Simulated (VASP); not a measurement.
# RbTl17S9 (a cell with a defect) in VASP: single point with PBE

Aim: the single point of RbTl17S9 (a cell with a defect) with PBE.

Everything below comes from runs of VASP 6.6.1. Logs are shortened: lines on timing, memory, paths and dates and some standing lists are left out, and cuts for length are marked.

**1. The cell of the first run**

The cell holds a defect, 27 atoms: a = 9.272 Å, b = 9.272 Å, c = 9.272 Å, α = 81.87°, β = 81.87°, γ = 81.87°.

**2. Single point, PBE**

Input file INCAR:

```
SYSTEM = RbTl17S9
PREC = Accurate ; ENCUT = 400
EDIFF = 1E-6 ; ISMEAR = -1
SIGMA = 0.01 ; LREAL = .False.
LASPH = .True. ; NELM = 120
ALGO = Normal ; ISIF = 2
LWAVE = .False. ; LCHARG = .False.
GGA = PE ; NBANDS = 161
GGA_COMPAT = .False.
```

Input file KPOINTS:

```
regular mesh
0
Gamma
  2 2 2
  0 0 0
```

Input file POSCAR:

```
RbTl17S9
1.0
    6.0750000000      3.5074028853      6.0633333333
   -6.0750000000      3.5074028853      6.0633333333
    0.0000000000     -7.0148057707      6.0633333333
Tl Rb S
17 1 9
Direct
    0.0564042942      0.9956405219      0.7382283022
    0.7387596954      0.0710625514      1.0008486819
    0.9999619469      0.7417349654      0.0419255757
    0.3783350856      0.3482606669      0.9873697523
    0.9888357012      0.3503932500      0.3478590041
    0.3578843435      0.9782389491      0.3710123379
    0.3166768995      0.7095212739      0.6574825765
    0.6587478077      0.3231098627      0.7117836792
    0.3612742531      0.9778112111      0.9969804472
    1.0000393201      0.3626151189      0.9721125791
    0.9818044110      0.9796092354      0.3631935838
    0.6057789916      0.2872847699      0.3536714257
    0.3310778469      0.6078605668      0.2838600626
    0.2843668688      0.3424970741      0.6139606804
    0.9433517417      0.6223036624      0.6692439739
    0.6780026630      0.9473228920      0.6268111796
    0.6184582896      0.6888973829      0.9358673581
    0.7022041785      0.6523884649      0.3032092441
    0.0520271432      0.0519483982      0.0539125534
    0.2968577446      0.2869669339      0.2980733124
    0.6257798484      0.6329984453      0.6440260288
    0.0320254697      0.6650727655      0.3621767639
    0.3717727204      0.0385927539      0.6815608109
    0.6828594997      0.3889182097      0.0487692847
    0.9749280448      0.2970873887      0.6649532062
    0.6691730333      0.9952278066      0.3047817798
    0.2982121577      0.6622348788      0.9719258156
```

Potentials or basis: VASP PAW PBE potentials, release 64 (Tl_d, Rb_sv, S).

Launch:

```
$ cat potpaw_PBE.64/Tl_d/POTCAR potpaw_PBE.64/Rb_sv/POTCAR potpaw_PBE.64/S/POTCAR > POTCAR
$ mpirun -np 1 vasp_std > vasp.out
```

OUTCAR:

```text
SYSTEM = RbTl17S9
   PREC = Accurate
   ENCUT = 400
   EDIFF = 1E-6
   ISMEAR = -1
   LREAL = .False.
   LASPH = .True.
   NELM = 120
   ISIF = 2
   GGA = PE

 ion  position               nearest neighbor table
   1  0.056  0.996  0.738-  25 2.80  23 2.97  19 3.04   7 3.41   3 3.44   2 3.60  11 3.67  16 3.90
                            15 3.92   9 3.93  14 4.04   6 4.09
   2  0.739  0.071  0.001-  26 2.81  19 2.99  24 3.00   8 3.39   1 3.60   3 3.63   9 3.73  10 3.84
                             4 3.92  16 3.94  17 4.01  12 4.03  18 4.48
   3  1.000  0.742  0.042-  27 2.77  22 3.00  19 3.00   1 3.44  18 3.52   2 3.63  10 3.66  15 3.90
                            17 3.92  11 3.92  13 4.01
   4  0.378  0.348  0.987-  20 2.87  27 2.89  24 3.04   8 3.39   9 3.45  10 3.51  14 3.70  13 3.84
                             2 3.92  17 4.05
   5  0.989  0.350  0.348-  20 2.82  25 2.90  22 3.02  11 3.43  10 3.46  18 3.60  12 3.67  14 3.93
                            15 4.11
   6  0.358  0.978  0.371-  20 2.84  26 2.89  23 3.03   7 3.39   9 3.46  11 3.50  13 3.69  12 3.89
                            16 4.01   1 4.09  18 4.12
   7  0.317  0.710  0.657-  21 2.84  27 2.87  23 3.21   6 3.39   1 3.41  14 3.54  15 3.65  13 3.70
                            17 4.03  18 4.53
   8  0.659  0.323  0.712-  21 2.84  25 2.88  24 3.31   4 3.39   2 3.39  12 3.49  16 3.65  14 3.68
                            15 4.04  18 4.53
   9  0.361  0.978  0.997-  19 2.84  23 2.89  27 3.11  17 3.38   4 3.45   6 3.46   2 3.73   1 3.93
                            13 4.05  18 4.96
  10  0.000  0.363  0.972-  19 2.86  24 2.91  25 3.04   5 3.46  15 3.48   4 3.51   3 3.66   2 3.84
                            14 3.95  18 4.70
  11  0.982  0.980  0.363-  19 2.85  22 2.89  26 3.00   5 3.43  16 3.48   6 3.50   1 3.67   3 3.92
                            15 4.07  18 4.40
  12  0.606  0.287  0.354-  26 2.78  24 2.87  20 2.98   8 3.49  18 3.57  14 3.58   5 3.67  13 3.68
                            16 3.80   6 3.89   2 4.03
  13  0.331  0.608  0.284-  22 2.76  27 2.92  20 3.02  18 3.56  14 3.66  12 3.68   6 3.69   7 3.70
                             4 3.84  17 3.94   3 4.01   9 4.05
  14  0.284  0.342  0.614-  23 2.83  25 2.92  20 3.03   7 3.54  12 3.58  13 3.66   8 3.68   4 3.70
                            15 3.82   5 3.93  10 3.95   1 4.04
  15  0.943  0.622  0.669-  22 2.84  21 2.97  25 2.99  10 3.48  16 3.62   7 3.65  17 3.66  14 3.82
                             3 3.90   1 3.92   8 4.04  11 4.07   5 4.11  18 4.28
  16  0.678  0.947  0.627-  23 2.84  26 2.97  21 3.00  11 3.48  17 3.50  15 3.62   8 3.65  12 3.80
                             1 3.90   2 3.94   6 4.01  18 4.30
  17  0.618  0.689  0.936-  21 2.82  24 2.84  27 2.98   9 3.38  16 3.50  18 3.56  15 3.66   3 3.92
                            13 3.94   2 4.01   7 4.03   4 4.05
  18  0.702  0.652  0.303-  21 3.12  26 3.15  22 3.20   3 3.52  13 3.56  17 3.56  12 3.57   5 3.60
                            24 3.67   6 4.12  15 4.28  16 4.30  11 4.40   2 4.48   8 4.53   7 4.53
  19  0.052  0.052  0.054-   9 2.84  11 2.85  10 2.86   2 2.99   3 3.00   1 3.04
  20  0.297  0.287  0.298-   5 2.82   6 2.84   4 2.87  12 2.98  13 3.02  14 3.03
  21  0.626  0.633  0.644-  17 2.82   8 2.84   7 2.84  15 2.97  16 3.00  18 3.12
  22  0.032  0.665  0.362-  13 2.76  15 2.84  11 2.89   3 3.00   5 3.02  18 3.20
  23  0.372  0.039  0.682-  14 2.83  16 2.84   9 2.89   1 2.97   6 3.03   7 3.21
  24  0.683  0.389  0.049-  17 2.84  12 2.87  10 2.91   2 3.00   4 3.04   8 3.31  18 3.67
  25  0.975  0.297  0.665-   1 2.80   8 2.88   5 2.90  14 2.92  15 2.99  10 3.04
  26  0.669  0.995  0.305-  12 2.78   2 2.81   6 2.89  16 2.97  11 3.00  18 3.15
  27  0.298  0.662  0.972-   3 2.77   7 2.87   4 2.89  13 2.92  17 2.98   9 3.11

  LATTYP: Found a trigonal (rhomboedric) cell.
 ALAT       =     9.2720823503
 COS(alpha) =     0.1414452410

  Lattice vectors:

 A1 = (   6.0750000000,   3.5074028853,   6.0633333333)
 A2 = (  -6.0750000000,   3.5074028853,   6.0633333333)
 A3 = (   0.0000000000,  -7.0148057707,   6.0633333333)

Analysis of symmetry for initial positions (statically):
=====================================================================
 Subroutine PRICEL returns:
 Original cell was already a primitive cell.

 Routine SETGRP: Setting up the symmetry group for a
 trigonal (rhombohedral) supercell.

 Subroutine GETGRP returns: Found  1 space group operations
 (whereof  1 operations were pure point group operations)
 out of a pool of 12 trial point group operations.

The static configuration has the point symmetry C_1 .

Analysis of symmetry for dynamics (positions and initial velocities):
=====================================================================
 Subroutine PRICEL returns:
 Original cell was already a primitive cell.

 Routine SETGRP: Setting up the symmetry group for a
 trigonal (rhombohedral) supercell.

 Subroutine GETGRP returns: Found  1 space group operations
 (whereof  1 operations were pure point group operations)
 out of a pool of 12 trial point group operations.

The dynamic configuration has the point symmetry C_1 .

 Subroutine INISYM returns: Found  1 space group operations
 (whereof  1 operations are pure point group operations),
 and found     1 'primitive' translations

[... 44 lines left out ...]
   primitive index   ion index
                 1           1
                 2           2
                 3           3
                 4           4
                 5           5
                 6           6
[... 19 lines left out ...]
                26          26
                27          27

----------------------------------------------------------------------------------------

 KPOINTS: regular mesh

Automatic generation of k-mesh.
 Grid dimensions read from file:
 generate k-points for:    2    2    2

 Generating k-lattice:

  Cartesian coordinates                     Fractional coordinates (reciprocal lattice)
     0.041152263  0.023759270  0.027487631     0.500000000  0.000000000  0.000000000
    -0.041152263  0.023759270  0.027487631     0.000000000  0.500000000  0.000000000
     0.000000000 -0.047518541  0.027487631     0.000000000  0.000000000  0.500000000

  Length of vectors
     0.054896098  0.054896098  0.054896098

  Shift w.r.t. Gamma in fractional coordinates (k-lattice)
     0.000000000  0.000000000  0.000000000

 Subroutine IBZKPT returns following result:
 ===========================================

 Found      8 irreducible k-points:

 Following reciprocal coordinates:
            Coordinates               Weight
  0.000000  0.000000  0.000000      1.000000
  0.500000 -0.000000  0.000000      1.000000
 -0.000000  0.500000  0.000000      1.000000
  0.000000  0.000000  0.500000      1.000000
  0.500000  0.500000  0.000000      1.000000
  0.500000  0.000000  0.500000      1.000000
  0.000000  0.500000  0.500000      1.000000
  0.500000  0.500000  0.500000      1.000000
   k-points           NKPTS =      8   k-points in BZ     NKDIM =      8   number of bands    NBANDS=    161
   number of dos      NEDOS =    301   number of ions     NIONS =     27
   total plane-waves  NPLWV = 216000
   dimension x,y,z NGX =    60 NGY =   60 NGZ =   60
   dimension x,y,z NGXF=   120 NGYF=  120 NGZF=  120
   ions per type =              17   1   9
   NGX,Y,Z   is equivalent  to a cutoff of  10.76, 10.76, 10.76 a.u.
   NGXF,Y,Z  is equivalent  to a cutoff of  21.52, 21.52, 21.52 a.u.
 SYSTEM =  RbTl17S9
   PREC   = accura    normal or accurate (medium, high low for compatibility)
   ISTART =      0    job   : 0-new  1-cont  2-samecut
   ICHARG =      2    charge: 1-file 2-atom 10-const
   ISPIN  =      1    spin polarized calculation?
   LNONCOLLINEAR =      F non collinear calculations
   LSORBIT =      F    spin-orbit coupling
   LASPH  =      T    aspherical Exc in radial PAW
   ENCUT  =  400.0 eV  29.40 Ry    5.42 a.u.  15.12 15.12 15.12*2*pi/ulx,y,z
   NELM   =    120;   NELMIN=  2; NELMDL= -5     # of ELM steps
   EDIFF  = 0.1E-05   stopping-criterion for ELM
   LREAL  =      F    real-space projection
   EDIFFG = 0.1E-04   stopping-criterion for IOM
   NSW    =      0    number of steps for IOM
   IBRION =     -1    ionic relax: 0-MD 1-quasi-New 2-CG
   NFREE  =      0    steps in history (QN), initial steepest desc. (CG)
   ISIF   =      2    stress and relaxation
   ISYM   =      2    0-nonsym 1-usesym 2-fastsym
   POTIM  = 0.5000    time-step for ionic-motion
   TEBEG  =    0.0;   TEEND  =   0.0 temperature during run
   PSTRESS=    0.0 pullay stress
   NELECT =     284.0000    total number of electrons
   NUPDOWN=      -1.0000    fix difference up-down
   EMIN   =  10.00;   EMAX   =-10.00  energy-range for DOS
   EFERMI =   0.00;   METHOD = LEGACY
   ISMEAR =    -1;   SIGMA  =   0.01  broadening in eV -4-tet -1-fermi 0-gaus
   EFERMI_NEDOS =   21; number of points for ismear=-14 and -15
   IALGO  =     38    algorithm
   IMIX   =      4    mixing-type and parameters
     AMIX     =   0.40;   BMIX     =  1.00
     AMIX_MAG =   1.60;   BMIX_MAG =  1.00
  volume/ion in A,a.u.               =      28.71       193.74
  Fermi-wavevector in a.u.,A,eV,Ry     =   1.171429  2.213680 18.670547  1.372247
  Thomas-Fermi vector in A             =   2.307873
   LORBIT       =      0    0 simple, 1 ext, 2 COOP (PROOUT), +10 PAW based schemes
   GGA     = PE    functional components
   LHFCALC =     F    Hartree Fock is set to
   AEXX    =    0.0000 exact exchange contribution
   IVDW    =     0    specifies the selected vdW correction
   LEPSILON=     F    determine dielectric tensor
   LRPA    =     F    only Hartree local field effects (RPA)
 non-spin polarized calculation
  energy-cutoff  :      400.00
  volume of cell :      775.17
 maximum number of plane-waves:     14114
   NGX = 31   NGY = 31   NGZ = 31

 number of electron     283.9999982 magnetization

 Free energy of the ion-electron system (eV)
  ---------------------------------------------------
  ext. energy  EPLUGINS =         0.00000000
  ---------------------------------------------------
  free energy    TOTEN  =       -85.16552365 eV

  energy without entropy =      -85.16552365  energy(sigma->0) =      -85.16552365

 E-fermi :   4.6875     XC(G=0):  -9.3410

 val. band max:        4.4040766307   @ k =   0.0000   0.0000   0.0000
 cond. band min:       5.3549934227   @ k =   0.5000  -0.0000   0.0000
 fundamental gap:      0.9509167920
 Fermi energy:         4.6875019872

 k-point     1 :       0.0000    0.0000    0.0000
  band No.  band energies     occupation
      1     -22.1040      2.00000
      2      -8.0112      2.00000
      3      -7.9079      2.00000
      4      -7.8754      2.00000
      5      -7.8534      2.00000
      6      -7.8305      2.00000
[... 1245 lines left out ...]
    153       7.5547      0.00000
    154       7.6406      0.00000
 [bands above 154 left out]

------------------------ aborting loop because EDIFF is reached ----------------------------------------

  FORCE on cell =-STRESS in cart. coord.  units (eV):
  Direction    XX          YY          ZZ          XY          YZ          ZX
  --------------------------------------------------------------------------------------
  -------------------------------------------------------------------------------------
  Total       12.2652923     12.6092666     11.0775214     -0.0355215      0.3743883      0.2285506
  in kB       25.3509276     26.0618821     22.8959436     -0.0734188      0.7738168      0.4723874
  external PRESSURE =      24.7695844 kB  Pullay stress =       0.0000000 kB

 VOLUME and BASIS-vectors are now :
 -----------------------------------------------------------------------------
  energy-cutoff  :      400.00
  volume of cell :      775.17
      direct lattice vectors                 reciprocal lattice vectors
     6.075000000  3.507402885  6.063333333     0.082304527  0.047518541  0.054975261
    -6.075000000  3.507402885  6.063333333    -0.082304527  0.047518541  0.054975261
     0.000000000 -7.014805771  6.063333333     0.000000000 -0.095037081  0.054975261

 POSITION                                       TOTAL-FORCE (eV/Angst)
 -----------------------------------------------------------------------------------
     -5.70586     -1.48858     10.85502        -0.000772      0.018225     -0.022160
      4.05626      2.83442      4.91537        -0.004373     -0.011770     -0.021730
      1.56873      5.81473     10.81470         0.014008     -0.008598     -0.022802
      0.18270     -4.37774     10.39234        -0.002308     -0.006144      0.010299
      3.87854      2.25705     10.22938         0.029490      0.010574     -0.002203
     -3.76865      2.08374     10.35093        -0.015188     -0.000683      0.004653
[... 19 lines left out ...]
     -1.98078      3.69974     11.93981        -0.004722     -0.000999      0.007885
     -2.21144     -3.44920     11.71662        -0.005623      0.006457      0.000392
 -----------------------------------------------------------------------------------
    total drift:                                0.000250     -0.000303      0.001824

  FREE ENERGIE OF THE ION-ELECTRON SYSTEM (eV)
  ---------------------------------------------------
  free  energy   TOTEN  =       -85.1655236548 eV

  energy  without entropy=      -85.1655236548  energy(sigma->0) =      -85.16552365
```

Run time: 35 min. Hardware: 1 thread of Intel Xeon 8259CL, shared host; peak memory 0.78 GiB.

What came out:

- Free energy: -85.1655 eV
- Pressure: 2.5 GPa
- Largest force: 0.031 eV/Å
- Band gap on the k mesh: 0.95 eV

Forces on the atoms (eV/Å):
```
Tl  -0.001  0.018 -0.022
Tl  -0.004 -0.012 -0.022
Tl   0.014 -0.009 -0.023
Tl  -0.002 -0.006  0.010
Tl   0.029  0.011 -0.002
Tl  -0.015 -0.001  0.005
Tl  -0.008 -0.001  0.002
Tl  -0.001 -0.013 -0.008
Tl   0.009  0.003  0.015
Tl   0.000  0.018  0.022
Tl  -0.003 -0.014  0.020
Tl   0.002 -0.006 -0.007
Tl   0.006 -0.009 -0.012
Tl   0.005  0.004 -0.007
Tl  -0.004 -0.001  0.017
Tl   0.004  0.003  0.013
Tl  -0.003  0.008 -0.002
Rb  -0.015 -0.004 -0.027
S    0.005 -0.003  0.008
S   -0.003  0.002  0.002
S   -0.001  0.001  0.011
S   -0.002  0.013  0.009
S    0.006 -0.002 -0.006
S    0.012 -0.007 -0.010
S   -0.021  0.002  0.006
S   -0.005 -0.001  0.008
S   -0.006  0.006  0.000
```

Stress tensor (GPa, compression positive):
```
 2.54 -0.01  0.05
-0.01  2.61  0.08
 0.05  0.08  2.29
```

Levels at points of the mesh, in eV from the valence-band top:
```tsv
k point	band 140	band 141	band 142	band 143	band 144	band 145
(0.00, 0.00, 0.00)	-0.30	-0.21	0.00	1.11	1.26	1.27
(0.50, 0.00, 0.00)	-0.57	-0.35	-0.23	0.95	1.20	1.50
(0.00, 0.50, 0.00)	-0.43	-0.30	-0.23	1.12	1.15	1.27
(0.00, 0.00, 0.50)	-0.46	-0.31	-0.19	1.17	1.20	1.30
(0.50, 0.50, 0.00)	-0.60	-0.57	-0.46	1.18	1.51	1.63
(0.50, 0.00, 0.50)	-0.58	-0.52	-0.39	1.30	1.52	1.62
(0.00, 0.50, 0.50)	-0.61	-0.54	-0.46	1.17	1.56	1.72
(0.50, 0.50, 0.50)	-0.74	-0.68	-0.60	1.88	2.24	2.31
```

Caveat: spin-orbit coupling is left out, which moves the levels of the heavy elements.
